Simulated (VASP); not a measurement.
# Rb3HS (Pm-3m) in VASP: further runs

Rb3HS is run at these levels: LDA; tasks: single point.

Everything below comes from runs of VASP 6.6.1. Logs are shortened: lines on timing, memory, paths and dates and some standing lists are left out, and cuts for length are marked.

### Step 1. The cell of the first run

The structure is cubic, space group Pm-3m (No. 221). Conventional cell: a = 5.124 Å, b = 5.124 Å, c = 5.124 Å, α = 90.00°, β = 90.00°, γ = 90.00°. S (site symmetry m-3m) has 12 Rb at 3.62 Å and 8 H at 4.44 Å within 4.8 Å. Within 3.4 Å of H (site symmetry m-3m) lie 6 Rb at 2.56 Å. Rb (site symmetry 4/mmm) has 2 H at 2.56 Å within 3.4 Å.

### Step 2. Single point, LDA

Contents of INCAR:

```
SYSTEM = Rb3HS
PREC = Accurate ; ENCUT = 500
EDIFF = 1E-6 ; ISMEAR = 0
SIGMA = 0.05 ; LREAL = .FALSE.
LASPH = .TRUE. ; NELM = 120
ALGO = Normal ; ISIF = 2
LWAVE = .FALSE. ; LCHARG = .FALSE.
NBANDS = 25 ; GGA_COMPAT = .FALSE.
```

Contents of KPOINTS:

```
regular mesh
0
G
  4 4 4
  0 0 0
```

Contents of POSCAR:

```
Rb3HS
1.0
    5.1238162129      0.0000000000      0.0000000000
    0.0000000000      5.1238162129      0.0000000000
    0.0000000000      0.0000000000      5.1238162129
S H Rb
1 1 3
Direct
    0.0000000000      0.0000000000      0.0000000000
    0.5000000000      0.5000000000      0.5000000000
    0.5000000000      0.5000000000      0.0000000000
    0.5000000000      0.0000000000      0.5000000000
    0.0000000000      0.5000000000      0.5000000000
```

Potentials or basis: VASP PAW LDA potentials, release 64 (S, H, Rb_sv).

Command:

```console
$ cat potpaw_LDA.64/S/POTCAR potpaw_LDA.64/H/POTCAR potpaw_LDA.64/Rb_sv/POTCAR > POTCAR
$ mpirun -np 1 vasp_std > vasp.out
```

OUTCAR:

```text
SYSTEM = Rb3HS
   PREC = Accurate
   ENCUT = 500
   EDIFF = 1E-6
   ISMEAR = 0
   LREAL = .FALSE.
   LASPH = .TRUE.
   NELM = 120
   ISIF = 2

 ion  position               nearest neighbor table
   1  0.000  0.000  0.000-   3 3.62   4 3.62   5 3.62   4 3.62   5 3.62   3 3.62   5 3.62   5 3.62
                             3 3.62   4 3.62   4 3.62   3 3.62
   2  0.500  0.500  0.500-   3 2.56   4 2.56   5 2.56   3 2.56   4 2.56   5 2.56
   3  0.500  0.500  0.000-   2 2.56   2 2.56   4 3.62   5 3.62   1 3.62   4 3.62   5 3.62   1 3.62
                             4 3.62   4 3.62   1 3.62   5 3.62   5 3.62   1 3.62
   4  0.500  0.000  0.500-   2 2.56   2 2.56   3 3.62   5 3.62   1 3.62   3 3.62   1 3.62   3 3.62
                             5 3.62   3 3.62   1 3.62   5 3.62   1 3.62   5 3.62
   5  0.000  0.500  0.500-   2 2.56   2 2.56   3 3.62   4 3.62   1 3.62   3 3.62   1 3.62   4 3.62
                             1 3.62   1 3.62   3 3.62   4 3.62   3 3.62   4 3.62

  LATTYP: Found a simple cubic cell.
 ALAT       =     5.1238162129

  Lattice vectors:

 A1 = (   5.1238162129,   0.0000000000,   0.0000000000)
 A2 = (   0.0000000000,   5.1238162129,   0.0000000000)
 A3 = (   0.0000000000,   0.0000000000,   5.1238162129)

Analysis of symmetry for initial positions (statically):
=====================================================================
 Subroutine PRICEL returns:
 Original cell was already a primitive cell.

 Routine SETGRP: Setting up the symmetry group for a
 simple cubic supercell.

 Subroutine GETGRP returns: Found 48 space group operations
 (whereof 48 operations were pure point group operations)
 out of a pool of 48 trial point group operations.

The static configuration has the point symmetry O_h .

Analysis of symmetry for dynamics (positions and initial velocities):
=====================================================================
 Subroutine PRICEL returns:
 Original cell was already a primitive cell.

 Routine SETGRP: Setting up the symmetry group for a
 simple cubic supercell.

 Subroutine GETGRP returns: Found 48 space group operations
 (whereof 48 operations were pure point group operations)
 out of a pool of 48 trial point group operations.

The dynamic configuration has the point symmetry O_h .

 Subroutine INISYM returns: Found 48 space group operations
 (whereof 48 operations are pure point group operations),
 and found     1 'primitive' translations

----------------------------------------------------------------------------------------

                                     Primitive cell

  volume of cell :     134.5181

  direct lattice vectors                    reciprocal lattice vectors
     5.123816213  0.000000000  0.000000000     0.195167031  0.000000000  0.000000000
     0.000000000  5.123816213  0.000000000     0.000000000  0.195167031  0.000000000
     0.000000000  0.000000000  5.123816213     0.000000000  0.000000000  0.195167031

  length of vectors
     5.123816213  5.123816213  5.123816213     0.195167031  0.195167031  0.195167031

  position of ions in fractional coordinates (direct lattice)
     0.000000000  0.000000000  0.000000000
     0.500000000  0.500000000  0.500000000
     0.500000000  0.500000000  0.000000000
     0.500000000  0.000000000  0.500000000
     0.000000000  0.500000000  0.500000000

  ion indices of the primitive-cell ions
   primitive index   ion index
                 1           1
                 2           2
                 3           3
                 4           4
                 5           5

----------------------------------------------------------------------------------------

 KPOINTS: regular mesh

Automatic generation of k-mesh.
 Grid dimensions read from file:
 generate k-points for:    4    4    4

 Generating k-lattice:

  Cartesian coordinates                     Fractional coordinates (reciprocal lattice)
     0.048791758  0.000000000  0.000000000     0.250000000  0.000000000  0.000000000
     0.000000000  0.048791758  0.000000000     0.000000000  0.250000000  0.000000000
     0.000000000  0.000000000  0.048791758     0.000000000  0.000000000  0.250000000

  Length of vectors
     0.048791758  0.048791758  0.048791758

  Shift w.r.t. Gamma in fractional coordinates (k-lattice)
     0.000000000  0.000000000  0.000000000

 Subroutine IBZKPT returns following result:
 ===========================================

 Found     10 irreducible k-points:

 Following reciprocal coordinates:
            Coordinates               Weight
  0.000000  0.000000  0.000000      1.000000
  0.250000  0.000000  0.000000      6.000000
  0.500000  0.000000  0.000000      3.000000
  0.250000  0.250000  0.000000     12.000000
  0.500000  0.250000  0.000000     12.000000
  0.500000  0.500000  0.000000      3.000000
  0.250000  0.250000  0.250000      8.000000
  0.500000  0.250000  0.250000     12.000000
  0.500000  0.500000  0.250000      6.000000
  0.500000  0.500000  0.500000      1.000000
   k-points           NKPTS =     10   k-points in BZ     NKDIM =     10   number of bands    NBANDS=     25
   number of dos      NEDOS =    301   number of ions     NIONS =      5
   total plane-waves  NPLWV =  64000
   dimension x,y,z NGX =    40 NGY =   40 NGZ =   40
   dimension x,y,z NGXF=    80 NGYF=   80 NGZF=   80
   ions per type =               1   1   3
   NGX,Y,Z   is equivalent  to a cutoff of  12.98, 12.98, 12.98 a.u.
   NGXF,Y,Z  is equivalent  to a cutoff of  25.96, 25.96, 25.96 a.u.
 SYSTEM =  Rb3HS
   PREC   = accura    normal or accurate (medium, high low for compatibility)
   ISTART =      0    job   : 0-new  1-cont  2-samecut
   ICHARG =      2    charge: 1-file 2-atom 10-const
   ISPIN  =      1    spin polarized calculation?
   LNONCOLLINEAR =      F non collinear calculations
   LSORBIT =      F    spin-orbit coupling
   LASPH  =      T    aspherical Exc in radial PAW
   ENCUT  =  500.0 eV  36.75 Ry    6.06 a.u.   9.34  9.34  9.34*2*pi/ulx,y,z
   NELM   =    120;   NELMIN=  2; NELMDL= -5     # of ELM steps
   EDIFF  = 0.1E-05   stopping-criterion for ELM
   LREAL  =      F    real-space projection
   EDIFFG = 0.1E-04   stopping-criterion for IOM
   NSW    =      0    number of steps for IOM
   IBRION =     -1    ionic relax: 0-MD 1-quasi-New 2-CG
   NFREE  =      0    steps in history (QN), initial steepest desc. (CG)
   ISIF   =      2    stress and relaxation
   ISYM   =      2    0-nonsym 1-usesym 2-fastsym
   POTIM  = 0.5000    time-step for ionic-motion
   TEBEG  =    0.0;   TEEND  =   0.0 temperature during run
   PSTRESS=    0.0 pullay stress
   NELECT =      34.0000    total number of electrons
   NUPDOWN=      -1.0000    fix difference up-down
   EMIN   =  10.00;   EMAX   =-10.00  energy-range for DOS
   EFERMI =   0.00;   METHOD = LEGACY
   ISMEAR =     0;   SIGMA  =   0.05  broadening in eV -4-tet -1-fermi 0-gaus
   EFERMI_NEDOS =   21; number of points for ismear=-14 and -15
   IALGO  =     38    algorithm
   IMIX   =      4    mixing-type and parameters
     AMIX     =   0.40;   BMIX     =  1.00
     AMIX_MAG =   1.60;   BMIX_MAG =  1.00
  volume/ion in A,a.u.               =      26.90       181.55
  Fermi-wavevector in a.u.,A,eV,Ry     =   1.035081  1.956019 14.577177  1.071392
  Thomas-Fermi vector in A             =   2.169407
   LORBIT       =      0    0 simple, 1 ext, 2 COOP (PROOUT), +10 PAW based schemes
   GGA     = CA    functional components
   LHFCALC =     F    Hartree Fock is set to
   AEXX    =    0.0000 exact exchange contribution
   IVDW    =     0    specifies the selected vdW correction
   LEPSILON=     F    determine dielectric tensor
   LRPA    =     F    only Hartree local field effects (RPA)
 non-spin polarized calculation
 Gauss-broadening in eV      SIGMA  =   0.05
  energy-cutoff  :      500.00
  volume of cell :      134.52
 maximum number of plane-waves:      3450
 NGX is ok and might be reduce to    40
   NGX = 19   NGY = 19   NGZ = 19

 number of electron      33.9999998 magnetization

 Free energy of the ion-electron system (eV)
  ---------------------------------------------------
  ext. energy  EPLUGINS =         0.00000000
  ---------------------------------------------------
  free energy    TOTEN  =       -14.59656383 eV

  energy without entropy =      -14.59656383  energy(sigma->0) =      -14.59656383

 E-fermi :   1.1949     XC(G=0):  -8.7173

 val. band max:        0.9054690634   @ k =   0.5000   0.5000   0.5000
 cond. band min:       3.1702439064   @ k =   0.0000   0.0000   0.0000
 fundamental gap:      2.2647748430
 Fermi energy:         1.1949440931

 k-point     1 :       0.0000    0.0000    0.0000
  band No.  band energies     occupation
      1     -25.9430      2.00000
      2     -25.6882      2.00000
      3     -25.6882      2.00000
      4     -10.6244      2.00000
      5     -10.6244      2.00000
      6     -10.6244      2.00000
[... 17 lines left out ...]
     24       8.4134      0.00000
     25       8.4134      0.00000

 k-point     2 :       0.2500    0.0000    0.0000
  band No.  band energies     occupation
      1     -25.9107      2.00000
      2     -25.7206      2.00000
      3     -25.6876      2.00000
      4     -10.5683      2.00000
      5     -10.5359      2.00000
      6     -10.5359      2.00000
[... 17 lines left out ...]
     24       7.5805      0.00000
     25       7.9998      0.00000

 k-point     3 :       0.5000    0.0000    0.0000
  band No.  band energies     occupation
      1     -25.8586      2.00000
      2     -25.7728      2.00000
      3     -25.6870      2.00000
      4     -10.4105      2.00000
      5     -10.4105      2.00000
      6     -10.4102      2.00000
[... 160 lines left out ...]
 k-point     9 :       0.5000    0.5000    0.2500
  band No.  band energies     occupation
      1     -25.7710      2.00000
      2     -25.7703      2.00000
      3     -25.7703      2.00000
      4     -11.0568      2.00000
      5     -10.6271      2.00000
      6     -10.3868      2.00000
[... 17 lines left out ...]
     24       7.4163      0.00000
     25       7.6848      0.00000

 k-point    10 :       0.5000    0.5000    0.5000
  band No.  band energies     occupation
      1     -25.7694      2.00000
      2     -25.7694      2.00000
      3     -25.7694      2.00000
      4     -11.2523      2.00000
      5     -10.5375      2.00000
      6     -10.5375      2.00000
[... 17 lines left out ...]
     24       7.2284      0.00000
     25       7.5899      0.00000

------------------------ aborting loop because EDIFF is reached ----------------------------------------

  FORCE on cell =-STRESS in cart. coord.  units (eV):
  Direction    XX          YY          ZZ          XY          YZ          ZX
  --------------------------------------------------------------------------------------
  -------------------------------------------------------------------------------------
  Total        0.1589148      0.1589148      0.1589148     -0.0000000      0.0000000      0.0000000
  in kB        1.8927549      1.8927549      1.8927549     -0.0000000      0.0000000      0.0000000
  external PRESSURE =       1.8927549 kB  Pullay stress =       0.0000000 kB

 VOLUME and BASIS-vectors are now :
 -----------------------------------------------------------------------------
  energy-cutoff  :      500.00
  volume of cell :      134.52
      direct lattice vectors                 reciprocal lattice vectors
     5.123816213  0.000000000  0.000000000     0.195167031  0.000000000  0.000000000
     0.000000000  5.123816213  0.000000000     0.000000000  0.195167031  0.000000000
     0.000000000  0.000000000  5.123816213     0.000000000  0.000000000  0.195167031

 POSITION                                       TOTAL-FORCE (eV/Angst)
 -----------------------------------------------------------------------------------
      0.00000      0.00000      0.00000         0.000000      0.000000      0.000000
      2.56191      2.56191      2.56191         0.000000      0.000000      0.000000
      2.56191      2.56191      0.00000         0.000000      0.000000      0.000000
      2.56191      0.00000      2.56191         0.000000      0.000000      0.000000
      0.00000      2.56191      2.56191         0.000000      0.000000      0.000000
 -----------------------------------------------------------------------------------
    total drift:                                0.000000     -0.000000     -0.000000

  FREE ENERGIE OF THE ION-ELECTRON SYSTEM (eV)
  ---------------------------------------------------
  free  energy   TOTEN  =       -14.5965638291 eV

  energy  without entropy=      -14.5965638291  energy(sigma->0) =      -14.59656383
```

Wall time 28 s (1 thread of Intel Xeon (Emerald Rapids), shared host); peak memory 0.2 GiB.

What came out:

| Property | Result |
| --- | --- |
| Free energy | -14.5966 eV |
| Pressure | 0.2 GPa |
| Band gap on the k mesh | 2.26 eV (least direct gap 2.52 eV) |

### Step 3. Single point, LDA

This run uses another cell than the first one, of 37.82 Å³/atom.

Contents of INCAR:

```
SYSTEM = Rb3HS
ALGO = Normal
EDIFF = 1E-6
ENCUT = 500
GGA_COMPAT = .False.
ISIF = 2
ISMEAR = 0
LASPH = .True.
LCHARG = .True.
LELF = .True.
LREAL = .False.
LVHAR = .True.
LWAVE = .False.
NBANDS = 25
NELM = 120
PREC = Accurate
SIGMA = 0.05
```

Contents of KPOINTS:

```
k-points
0
Gamma
  4 4 4
  0 0 0
```

POSCAR, as its differences from that of step 2:

```diff
@@ -2,5 +2,5 @@
 1.0
-    5.1238162129      0.0000000000      0.0000000000
-    0.0000000000      5.1238162129      0.0000000000
-    0.0000000000      0.0000000000      5.1238162129
+    5.7400000000      0.0000000000      0.0000000000
+    0.0000000000      5.7400000000      0.0000000000
+    0.0000000000      0.0000000000      5.7400000000
 S H Rb
```

Potentials or basis: VASP PAW LDA potentials, release 64 (S, H, Rb_sv).

Command:

```console
$ cat potpaw_LDA.64/S/POTCAR potpaw_LDA.64/H/POTCAR potpaw_LDA.64/Rb_sv/POTCAR > POTCAR
$ mpirun -np 1 vasp_std > vasp.out
```

Wall time 56 s (1 thread of Intel Xeon (Emerald Rapids), shared host); peak memory 0.22 GiB.

It converged, with:

| Quantity | Value |
| --- | --- |
| Free energy | -13.8868 eV |
| Pressure | -3.2 GPa |
| Band gap on the k mesh | 1.74 eV |

Levels at points of the mesh, in eV from the valence-band top:
| k point | band 14 | band 15 | band 16 | band 17 | band 18 | band 19 | band 20 | band 21 |
| --- | --- | --- | --- | --- | --- | --- | --- | --- |
| (0.00, 0.00, 0.00) | -2.38 | 0.00 | 0.00 | 0.00 | 1.74 | 3.09 | 3.09 | 3.93 |
| (0.50, 0.00, 0.00) | -1.90 | -0.56 | -0.10 | -0.10 | 2.43 | 4.01 | 4.14 | 4.40 |
| (0.50, 0.50, 0.00) | -1.33 | -0.47 | -0.47 | -0.17 | 3.34 | 3.34 | 4.21 | 4.24 |
| (0.50, 0.50, 0.50) | -0.81 | -0.20 | -0.20 | -0.20 | 2.33 | 2.33 | 2.33 | 4.05 |

Caveat: the cell stands under tension.

### Step 4. Single point, LDA

This run uses another cell than the first one, of 36.81 Å³/atom.

Contents of INCAR:

```
SYSTEM = Rb3HS
PREC = Accurate
ENCUT = 500
EDIFF = 1E-6
ISMEAR = 0
SIGMA = 0.05
LREAL = .FALSE.
LASPH = .TRUE.
NELM = 120
ALGO = Normal
ISIF = 2
LWAVE = .FALSE.
LCHARG = .TRUE.
LELF = .TRUE.
LVHAR = .TRUE.
NBANDS = 25
GGA_COMPAT = .FALSE.
```

Contents of KPOINTS:

```
regular mesh
0
G
  4 4 4
  0 0 0
```

POSCAR, as its differences from that of step 3:

```diff
@@ -2,5 +2,5 @@
 1.0
-    5.7400000000      0.0000000000      0.0000000000
-    0.0000000000      5.7400000000      0.0000000000
-    0.0000000000      0.0000000000      5.7400000000
+    5.6881665237      0.0000000000      0.0000000000
+    0.0000000000      5.6881665237      0.0000000000
+    0.0000000000      0.0000000000      5.6881665237
 S H Rb
```

Command:

```console
$ cat potpaw_LDA.64/S/POTCAR potpaw_LDA.64/H/POTCAR potpaw_LDA.64/Rb_sv/POTCAR > POTCAR
$ mpirun -np 1 vasp_std > vasp.out
```

It took 56 s on 1 thread of Intel Xeon (Emerald Rapids), shared host; peak memory 0.22 GiB.

Results (log left out):

| Item | Value |
| --- | --- |
| Free energy | -13.9871 eV |
| Pressure | -3.1 GPa |
| Band gap on the k mesh | 1.80 eV |

Levels at points of the mesh, in eV from the valence-band top:
```
           k point  band 15  band 16  band 17  band 18  band 19  band 20
(0.00, 0.00, 0.00)     0.00     0.00     0.00     1.80     3.11     3.11
(0.50, 0.00, 0.00)    -0.59    -0.11    -0.11     2.53     4.11     4.19
(0.50, 0.50, 0.00)    -0.48    -0.48    -0.18     3.43     3.43     4.32
(0.50, 0.50, 0.50)    -0.20    -0.20    -0.20     2.38     2.38     2.38
```

Caveat: the cell stands under tension.

### Step 5. The runs side by side

```tsv
cell	gap on the mesh (eV)	pressure (GPa)
a = 5.124 Å, 5 atoms	2.26	0.2
a = 5.740 Å, 5 atoms	1.74	-3.2
a = 5.688 Å, 5 atoms	1.80	-3.1
```

Alike in all rows: task single point; level LDA; potentials or basis VASP PAW LDA potentials, release 64 (S, H, Rb_sv); no spin polarisation; k mesh 4 × 4 × 4; cutoff (eV) 500; smearing gaussian 0.05 eV.

Caveats: the cell stands under tension (at least some runs).

Absolute energies hang on the potentials; compare differences alone.
